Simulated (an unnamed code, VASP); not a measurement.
**One calculation of BN, two programs**

```
B N
1.0
     2.56200    0.00000    0.00000
    -1.28100    2.21876    0.00000
     0.00000    0.00000   28.00000
B N
1 1
Direct
  0.33333 0.66667 0.51530
  0.66667 0.33333 0.48470
```

Alike in both runs: task single point; functional PBE; dispersion D3(BJ); k mesh 12 × 12 × 1; occupations gaussian, width 0.02 eV; no spin polarisation.

|  | VASP | unnamed code |
| --- | --- | --- |
| version | VASP 6.6.1 | unnamed code |
| potentials or method | VASP PAW PBE potentials, release 64 (B, N), cutoff 520 eV | scalar-relativistic, plane waves, PAW |
| valence electrons in the cell | 8 | 8 |

```tsv
	VASP	unnamed code	unnamed code less VASP
gap on the k mesh at the Fermi level (eV)	none	none	-
rms of the force components (eV/Å)	5.481	5.478	-0.0028
```

Atom by atom the forces differ by 0.003 eV/Å (rms over components). A gap of «none» marks a metal or a gap that the smearing closes. The unnamed code's warnings: xc potential rough in thin density.

Time and hardware:

- unnamed code: 4.9 s of wall time on 1 thread of an Arm Neoverse V2, started by `dft run input.yaml --threads 1 --pin off --max-ram 3072MiB --backend cpu --events-out ev --progress --plain --runs-dir out`.

Each run was timed once on a shared host, so it is rough. A time includes anything else that the run computed. The unnamed code was a development build. These times show the scale of the cost.
